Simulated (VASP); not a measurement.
Ru2C, 3 atoms in the cell. It takes space group P6/mmm (No. 191, hexagonal). Conventional cell: a = 2.720 Å, b = 2.720 Å, c = 6.378 Å, α = 90.00°, β = 90.00°, γ = 120.00°. Ru (site symmetry 6mm) has 1 C at 1.65 Å within 2.2 Å. Within 2.2 Å of C (site symmetry 6/mmm) lie 2 Ru at 1.65 Å. The cell was generated, and may not be a known phase.

```yaml
Program: VASP 6.6.1
Task: relaxation of cell and atoms
Functional: PBE
Potentials_or_basis: VASP PAW PBE potentials, release 64 (Ru_pv, C)
Cutoff: 600 eV
k_mesh: 8 × 8 × 3
Occupations: gaussian, width 0.2 eV
Spin: no spin polarisation
Dipole_correction: no
Further_INCAR_settings: ALGO = Normal; EDIFF = 1e-07; IBRION = 2; EDIFFG = -0.08; NSW = 36; ISIF = 3
```

Potentials or basis: VASP PAW PBE potentials, release 64 (Ru_pv, C).

The run is started by

```console
$ cat potpaw_PBE.64/Ru_pv/POTCAR potpaw_PBE.64/C/POTCAR > POTCAR
$ mpirun -np 1 vasp_std > vasp.out
```

Hardware: 1 thread of Intel(R) Xeon(R) Processor (Emerald Rapids), on a shared host.

Estimate the wall time of this run.

Wall time 3.2 min on 1 thread of Intel(R) Xeon(R) Processor (Emerald Rapids), with other jobs on the host, peak memory 0.19 GiB. Counts: scf iterations 102, k points 20, ion steps 8.
